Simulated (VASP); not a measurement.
A run of VASP 6.6.1:

INCAR

```
SYSTEM = LiH
  PREC = Accurate
  ENCUT = 750
  EDIFF = 1E-6
  ISMEAR = 0
  SIGMA = 0.01
  LREAL = .False.
  LASPH = .True.
  NELM = 120
  ALGO = Normal
  ISIF = 2
  LWAVE = .False.
  LCHARG = .False.
  GGA = PS
  NBANDS = 9
  GGA_COMPAT = .False.
```

Contents of KPOINTS:

```
Automatic mesh
0
Gamma
  10 10 10
  0 0 0
```

Contents of POSCAR:

```
LiH
1.0
    1.9804206283      1.9804206283      0.0000000000
   -1.9804206283      1.9804206283      0.0000000000
    0.0000000000      1.9804206283      1.9921701579
Li H
1 1
Direct
    0.0000000000      0.0000000000      0.0000000000
    0.5000000000      0.5000000000      0.0000000000
```

Potentials or basis: VASP PAW PBE potentials, release 64 (Li_sv, H).

The run is started by

```sh
$ cat potpaw_PBE.64/Li_sv/POTCAR potpaw_PBE.64/H/POTCAR > POTCAR
$ mpirun -np 1 vasp_std > vasp.out
```

Hardware: 1 thread of Intel(R) Xeon(R) Platinum 8488C (Sapphire Rapids), on a shared host.

Problem. How long does it take, and how much memory?

Solution. It took 11 s on 1 thread of Intel(R) Xeon(R) Platinum 8488C (Sapphire Rapids) (shared host), peak memory 0.16 GiB. Counts: scf iterations 10, k points 102.
